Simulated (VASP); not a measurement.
Ga2SnO, 4 atoms in the cell. The structure is hexagonal, space group P-6m2 (No. 187). The conventional cell has a = 3.232 Å, b = 3.232 Å, c = 8.761 Å, α = 90.00°, β = 90.00°, γ = 120.00°. Within 3.1 Å of Ga (site symmetry 3m) lie 3 O at 2.34 Å and 1 Ga at 2.81 Å and 1 Sn at 2.97 Å. Within 3.9 Å of Sn (site symmetry -6m2) lie 2 Ga at 2.97 Å and 6 Sn at 3.23 Å. Within 3.1 Å of O (site symmetry -6m2) lie 6 Ga at 2.34 Å. The cell was generated, and may not be a known phase.

```yaml
Program: VASP 6.6.1
Task: single point
Functional: PBE
Potentials_or_basis: VASP PAW PBE potentials, release 64 (Ga_d, Sn_d, O)
Cutoff: 600 eV
k_mesh: 5 × 5 × 2
Occupations: gaussian, width 0.15 eV
Spin: no spin polarisation
Dipole_correction: no
Further_INCAR_settings: ALGO = Normal; EDIFF = 1e-06; NBANDS = 31
```

Potentials or basis: VASP PAW PBE potentials, release 64 (Ga_d, Sn_d, O).

The run is started by

```console
$ cat potpaw_PBE.64/Ga_d/POTCAR potpaw_PBE.64/Sn_d/POTCAR potpaw_PBE.64/O/POTCAR > POTCAR
$ mpirun -np 1 vasp_std > vasp.out
```

Hardware: 1 thread of Intel Xeon 8481C (shared host).

Task: How long does it take, and how much memory?

Result: Run time: 28 s on 1 thread of Intel Xeon 8481C (shared host), peak memory 0.23 GiB. Counts: scf iterations 14, k points 10.
